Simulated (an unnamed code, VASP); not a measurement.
**Two plane-wave programs on GaP**

INCAR

```
SYSTEM = GaP
PREC = Accurate
ENCUT = 500
EDIFF = 1E-6
ISMEAR = 0
SIGMA = 0.02
LREAL = .False.
LASPH = .True.
NELM = 120
ALGO = Normal
ISIF = 2
LWAVE = .False.
LCHARG = .False.
NBANDS = 16
GGA_COMPAT = .False.
```

Contents of KPOINTS:

```
regular mesh
0
Gamma
  8 8 8
  0 0 0
```

The input POSCAR:

```
GaP
1.0
    0.0000000000      2.7742690620      2.7742690620
    2.7742690620      0.0000000000      2.7742690620
    2.7742690620      2.7742690620      0.0000000000
Ga P
1 1
Direct
    0.0000000000      0.0000000000      0.0000000000
    0.7500000000      0.7500000000      0.7500000000
```

Input for the unnamed code:

```yaml
crystal:
  lattice:
    - [0.0, 2.774269062, 2.774269062]
    - [2.774269062, 0.0, 2.774269062]
    - [2.774269062, 2.774269062, 0.0]
  atoms:
    - { symbol: Ga, position: [0.0, 0.0, 0.0] }
    - { symbol: P, position: [0.75, 0.75, 0.75] }
basis:
  ecutwfc: 420
kpoints:
  mp_grid: { grid: [8, 8, 8] }
hamiltonian:
  xc: lda
  pseudopotentials: { kind: paw, paw: { folder: soft_1 } }
scf:
  occupations: { method: gaussian, width: 0.02 }
output:
  forces: true
  stress: true
  eigenvalues: true
```

Alike in both runs: task single point; functional LDA; k mesh 8 × 8 × 8; occupations gaussian, width 0.02 eV; no spin polarisation.

```csv
,VASP,unnamed code
version,VASP 6.6.1,unnamed code
potentials or method,"VASP PAW LDA potentials, release 64 (Ga_d, P), cutoff 500 eV","scalar-relativistic, plane waves, PAW"
valence electrons in the cell,18,18
```

|  | VASP | unnamed code | unnamed code less VASP |
| --- | --- | --- | --- |
| gap on the k mesh at the Fermi level (eV) | 1.20 | 1.17 | -0.028 |
| least direct gap on the mesh (eV) | 1.20 | 1.17 | -0.028 |
| pressure (GPa) | -6.4 | -6.4 | -0.05 |

LDA's correlation is that of Perdew and Zunger in VASP and of Perdew and Wang (1992) in the unnamed code.

How long it took:

|  | unnamed code | VASP |
| --- | --- | --- |
| wall time | 0.74 s | not given |
| run on | 4 threads | 1 core |
| processor | Intel Xeon Platinum 8488C (Sapphire Rapids) | Intel Xeon 8259CL |
| launch command | `dft run input.yaml --threads 4 --pin off --max-ram 10240MiB --backend cpu --events-out ev --progress --plain --runs-dir out` | `mpirun -np 1 vasp_std > vasp.out` |

Each time is that of a single run on a host shared with other jobs, which can slow it. A run may also have computed things that aren't shown. The unnamed code was a development build.
